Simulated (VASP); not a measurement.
# SrO (R-3m) in VASP: a series of runs, part 2 of 2

VASP 6.6.1.

### 4 Single point, PBE

The input, INCAR:

```
SYSTEM = SrO
  PREC = Accurate
  ENCUT = 600
  EDIFF = 1E-6
  ISMEAR = 0
  SIGMA = 0.01
  LREAL = .FALSE.
  LASPH = .TRUE.
  NELM = 120
  ALGO = Normal
  ISIF = 2
  LWAVE = .FALSE.
  LCHARG = .FALSE.
  GGA = PE
  NBANDS = 15
  GGA_COMPAT = .FALSE.
```

The input, KPOINTS:

```
Automatic mesh
0
G
  6 6 6
  0 0 0
```

The input, POSCAR:

```
SrO
1.0
   -0.0279697425      2.5956125133      2.5956125133
    2.5956125133     -0.0279697425      2.5956125133
    2.5956125133      2.5956125133     -0.0279697425
Sr O
1 1
Direct
    0.0000000000      0.0000000000      0.0000000000
    0.5000000000      0.5000000000      0.5000000000
```

Command:

```
> cat potpaw_PBE.64/Sr_sv/POTCAR potpaw_PBE.64/O/POTCAR > POTCAR
> mpirun -np 1 vasp_std > vasp.out
```

It took 33 s on 1 thread of Intel Xeon 8481C, shared host; peak memory 0.18 GiB.

The run converged. Its results:

```
Free energy            : -12.0542 eV
Pressure               : -0.8 GPa
Band gap on the k mesh : 3.26 eV (least direct gap 3.39 eV)
```

Stress tensor (GPa, compression positive):
```
-0.75  0.57  0.57
 0.57 -0.75  0.57
 0.57  0.57 -0.75
```

Levels at points of the mesh, in eV from the valence-band top:
| k point | band 6 | band 7 | band 8 | band 9 | band 10 | band 11 |
| --- | --- | --- | --- | --- | --- | --- |
| (0.00, 0.00, 0.00) | -0.03 | -0.03 | 0.00 | 3.65 | 6.02 | 6.02 |
| (0.50, 0.00, 0.00) | -2.11 | -1.10 | -1.03 | 6.32 | 8.07 | 8.44 |
| (0.50, 0.50, 0.00) | -0.53 | -0.15 | -0.12 | 3.26 | 7.44 | 9.85 |
| (0.50, 0.50, 0.50) | -2.11 | -1.12 | -1.12 | 6.37 | 8.10 | 8.64 |

### 5 Relaxation of the atoms, PBE (strained cell)

The input, INCAR:

```
SYSTEM = SrO
  ALGO = Normal
  EDIFF = 1E-7
  EDIFFG = -0.002
  ENCUT = 520
  GGA = PE
  GGA_COMPAT = .FALSE.
  IBRION = 2
  ISIF = 2
  ISMEAR = 0
  LASPH = .TRUE.
  LCHARG = .FALSE.
  LREAL = .FALSE.
  LWAVE = .FALSE.
  NELM = 120
  NELMIN = 4
  NSW = 60
  PREC = Accurate
  SIGMA = 0.02
```

The input, KPOINTS:

```
k-points
0
G
  6 6 6
  0 0 0
```

The input, POSCAR:

```
SrO
1.0
   -0.0277077994      2.5958744563      2.5958744563
    2.5958744563     -0.0277077994      2.5958744563
    2.5958744563      2.5958744563     -0.0277077994
Sr O
1 1
Direct
    0.0000000000      0.0000000000      0.0000000000
    0.5000000000      0.5000000000      0.5000000000
```

Potentials or basis: VASP PAW PBE potentials, release 64 (Sr_sv, O).

Command:

```
> cat potpaw_PBE.64/Sr_sv/POTCAR potpaw_PBE.64/O/POTCAR > POTCAR
> mpirun -np 1 vasp_std > vasp.out
```

OUTCAR:

```text
SYSTEM = SrO
   EDIFF = 1E-7
   EDIFFG = -0.002
   ENCUT = 520
   GGA = PE
   IBRION = 2
   ISIF = 2
   ISMEAR = 0
   LASPH = .TRUE.
   LREAL = .FALSE.
   NELM = 120
   NELMIN = 4
   NSW = 60
   PREC = Accurate

 ion  position               nearest neighbor table
   1  0.000  0.000  0.000-   2 2.61   2 2.61   2 2.61   2 2.61   2 2.61   2 2.61
   2  0.500  0.500  0.500-   1 2.61   1 2.61   1 2.61   1 2.61   1 2.61   1 2.61

  LATTYP: Found a trigonal (rhomboedric) cell.
 ALAT       =     3.6712254232
 COS(alpha) =     0.4892983447

  Lattice vectors:

 A1 = (  -0.0277077994,   2.5958744563,   2.5958744563)
 A2 = (   2.5958744563,  -0.0277077994,   2.5958744563)
 A3 = (   2.5958744563,   2.5958744563,  -0.0277077994)

Analysis of symmetry for initial positions (statically):
=====================================================================
 Subroutine PRICEL returns:
 Original cell was already a primitive cell.

 Routine SETGRP: Setting up the symmetry group for a
 trigonal (rhombohedral) supercell.

 Subroutine GETGRP returns: Found 12 space group operations
 (whereof 12 operations were pure point group operations)
[... 180 lines left out ...]
      7       1.4478      2.00000
      8       1.4822      2.00000
      9       5.1270      0.00000
     10       7.5013      0.00000
     11       7.5013      0.00000
     12       7.6968      0.00000
[... 331 lines left out ...]
 k-point    24 :      -0.3333    0.5000    0.1667
  band No.  band energies     occupation
      1     -30.9473      2.00000
      2     -14.1294      2.00000
      3     -13.4825      2.00000
      4     -13.2237      2.00000
      5     -12.3393      2.00000
      6       0.6158      2.00000
      7       0.9422      2.00000
      8       1.0926      2.00000
      9       6.0510      0.00000
     10       8.8292      0.00000
     11       9.5789      0.00000
     12      12.0808      0.00000

 [... further k-points ...]

------------------------ aborting loop because EDIFF is reached ----------------------------------------

  FORCE on cell =-STRESS in cart. coord.  units (eV):
  Direction    XX          YY          ZZ          XY          YZ          ZX
  --------------------------------------------------------------------------------------
  -------------------------------------------------------------------------------------
  Total       -0.1521310     -0.1521310     -0.1521310      0.1244259      0.1244259      0.1244259
  in kB       -6.8572361     -6.8572361     -6.8572361      5.6084442      5.6084442      5.6084442
  external PRESSURE =      -6.8572361 kB  Pullay stress =       0.0000000 kB

 VOLUME and BASIS-vectors are now :
 -----------------------------------------------------------------------------
  energy-cutoff  :      520.00
  volume of cell :       35.55
      direct lattice vectors                 reciprocal lattice vectors
    -0.027707799  2.595874456  2.595874456    -0.189556564  0.191601678  0.191601678
     2.595874456 -0.027707799  2.595874456     0.191601678 -0.189556564  0.191601678
     2.595874456  2.595874456 -0.027707799     0.191601678  0.191601678 -0.189556564

 POSITION                                       TOTAL-FORCE (eV/Angst)
 -----------------------------------------------------------------------------------
      0.00000      0.00000      0.00000         0.000000      0.000000     -0.000000
      2.58202      2.58202      2.58202         0.000000     -0.000000      0.000000
 -----------------------------------------------------------------------------------
    total drift:                                0.000000      0.000000      0.000000

  FREE ENERGIE OF THE ION-ELECTRON SYSTEM (eV)
  ---------------------------------------------------
  free  energy   TOTEN  =       -12.0526097424 eV

  energy  without entropy=      -12.0526097424  energy(sigma->0) =      -12.05260974

 reached required accuracy - stopping structural energy minimisation
```

OSZICAR:

```text
N       E                     dE             d eps       ncg     rms          rms(c)
DAV:   1     0.771767948368E+02    0.77177E+02   -0.86735E+03   768   0.130E+03
DAV:   2    -0.106855197216E+02   -0.87862E+02   -0.81445E+02  1064   0.253E+02
DAV:   3    -0.141788062426E+02   -0.34933E+01   -0.34753E+01  1044   0.491E+01
DAV:   4    -0.142501540715E+02   -0.71348E-01   -0.71316E-01  1008   0.629E+00
DAV:   5    -0.142514780149E+02   -0.13239E-02   -0.13239E-02  1064   0.633E-01    0.152E+01
DAV:   6    -0.121829555596E+02    0.20685E+01   -0.10676E+01   896   0.239E+01    0.185E+01
DAV:   7    -0.120588485008E+02    0.12411E+00   -0.64271E-01  1000   0.697E+00    0.105E+01
DAV:   8    -0.120511483242E+02    0.77002E-02   -0.14089E-01   800   0.415E+00    0.768E-01
DAV:   9    -0.120518056882E+02   -0.65736E-03   -0.12172E-02  1088   0.935E-01    0.217E-01
DAV:  10    -0.120524764254E+02   -0.67074E-03   -0.10763E-03   800   0.333E-01    0.645E-02
DAV:  11    -0.120525967022E+02   -0.12028E-03   -0.17971E-04   884   0.118E-01    0.456E-02
DAV:  12    -0.120526132812E+02   -0.16579E-04   -0.41580E-05   792   0.624E-02    0.599E-02
DAV:  13    -0.120526098285E+02    0.34527E-05   -0.62865E-06   936   0.309E-02    0.353E-03
DAV:  14    -0.120526096983E+02    0.13021E-06   -0.92778E-07  1028   0.853E-03    0.144E-03
DAV:  15    -0.120526097424E+02   -0.44127E-07   -0.23822E-08   516   0.147E-03
   1 F= -.12052610E+02 E0= -.12052610E+02  d E =-.120526E+02
```

Wall time 20 s (1 thread of Intel Xeon 8481C, shared host); peak memory 0.16 GiB.

What came out:

```yaml
Free_energy: -12.0526 eV
Pressure_after_relaxing: -0.7 GPa
Band_gap_on_the_k_mesh: 3.26 eV (least direct gap 3.39 eV)
```

Final structure:
```
CELL_PARAMETERS angstrom
-0.02771 2.59587 2.59587
2.59587 -0.02771 2.59587
2.59587 2.59587 -0.02771
ATOMIC_POSITIONS crystal
Sr 0.00000 0.00000 0.00000
O 0.50000 0.50000 0.50000
```

Levels at points of the mesh, in eV from the valence-band top:
```tsv
k point	band 5	band 6	band 7	band 8	band 9	band 10	band 11	band 12
(0.00, 0.00, 0.00)	-14.25	-0.03	-0.03	0.00	3.64	6.02	6.02	6.21
(0.50, 0.00, 0.00)	-13.07	-2.11	-1.10	-1.03	6.32	8.07	8.44	8.65
(0.50, 0.50, 0.00)	-14.57	-0.53	-0.15	-0.13	3.26	7.44	9.85	9.96
(0.50, 0.50, 0.50)	-13.11	-2.11	-1.12	-1.12	6.37	8.10	8.63	8.63
```

Caveat: the cell differs from its parent crystal (strained cell). A k mesh can miss the band edges.

### 6 Relaxation of the atoms, PBE (strained cell)

The input, INCAR:

```
SYSTEM = SrO
PREC     = Accurate       ! precision mode
ENCUT    = 520            ! plane-wave cutoff, eV
EDIFF    = 1E-7           ! SCF threshold, eV
ISMEAR   = 0              ! smearing method
SIGMA    = 0.02           ! smearing width, eV
LREAL    = .FALSE.        ! projectors in reciprocal space
LASPH    = .TRUE.         ! aspherical terms in the spheres
NELM     = 120            ! most SCF steps
ALGO     = Normal         ! electronic algorithm
ISIF     = 2              ! what is computed and relaxed
LWAVE    = .FALSE.        ! write WAVECAR
LCHARG   = .FALSE.        ! write CHGCAR
GGA      = PE             ! functional
IBRION   = 2              ! ionic algorithm
NSW      = 60             ! ionic steps
EDIFFG   = -0.002         ! ionic threshold
GGA_COMPAT= .FALSE.      
NELMIN   = 4
```

The input, KPOINTS:

```
Automatic mesh
0
G
  6 6 6
  0 0 0
```

The input, POSCAR:

```
SrO
1.0
   -0.0279697425      2.5956125133      2.5956125133
    2.5956125133     -0.0279697425      2.5956125133
    2.5956125133      2.5956125133     -0.0279697425
Sr O
1 1
Direct
    0.0000000000      0.0000000000      0.0000000000
    0.5000000000      0.5000000000      0.5000000000
```

Potentials or basis: VASP PAW PBE potentials, release 64 (Sr_sv, O).

Command:

```
> cat potpaw_PBE.64/Sr_sv/POTCAR potpaw_PBE.64/O/POTCAR > POTCAR
> mpirun -np 1 vasp_std > vasp.out
```

Run time: 21 s. Hardware: 1 thread of Intel Xeon 8481C, shared host; peak memory 0.16 GiB.

The run converged. Its results:

| Item | Value |
| --- | --- |
| Free energy | -12.0526 eV |
| Pressure after relaxing | -0.7 GPa |
| Band gap on the k mesh | 3.26 eV (least direct gap 3.39 eV) |

Stress tensor (GPa, compression positive):
```
-0.67  0.57  0.57
 0.57 -0.67  0.57
 0.57  0.57 -0.67
```

Final structure:
```
Sr O
1.0
    -0.02797    2.59561    2.59561
     2.59561   -0.02797    2.59561
     2.59561    2.59561   -0.02797
Sr O
1 1
Direct
  0.00000 0.00000 0.00000
  0.50000 0.50000 0.50000
```

Levels at points of the mesh, in eV from the valence-band top:
```csv
k point,band 4,band 5,band 6,band 7,band 8,band 9,band 10,band 11,band 12
"(0.00, 0.00, 0.00)",-14.26,-14.25,-0.03,-0.03,0.00,3.65,6.02,6.02,6.22
"(0.50, 0.00, 0.00)",-14.32,-13.07,-2.11,-1.10,-1.03,6.32,8.07,8.44,8.65
"(0.50, 0.50, 0.00)",-14.58,-14.56,-0.53,-0.15,-0.13,3.26,7.44,9.85,9.96
"(0.50, 0.50, 0.50)",-14.34,-13.11,-2.11,-1.12,-1.12,6.37,8.10,8.64,8.64
```

Caveat: the cell differs from its parent crystal (strained cell). A k mesh can miss the band edges.

### 7 Summary

| task | cell | cutoff (eV) | smearing | gap on the mesh (eV) | pressure (GPa) |
| --- | --- | --- | --- | --- | --- |
| single point | as given | 600 | gaussian 0.02 eV | 3.26 | -0.8 |
| single point | as given | 600 | gaussian 0.01 eV | 3.26 | -0.8 |
| relaxation of the atoms | atoms relaxed | 520 | gaussian 0.02 eV | 3.26 | -0.7 |

Alike in all rows: level PBE; potentials or basis VASP PAW PBE potentials, release 64 (Sr_sv, O); no spin polarisation; k mesh 6 × 6 × 6.

Total energies depend on the potentials used, so only differences within one code and one set of settings carry meaning.
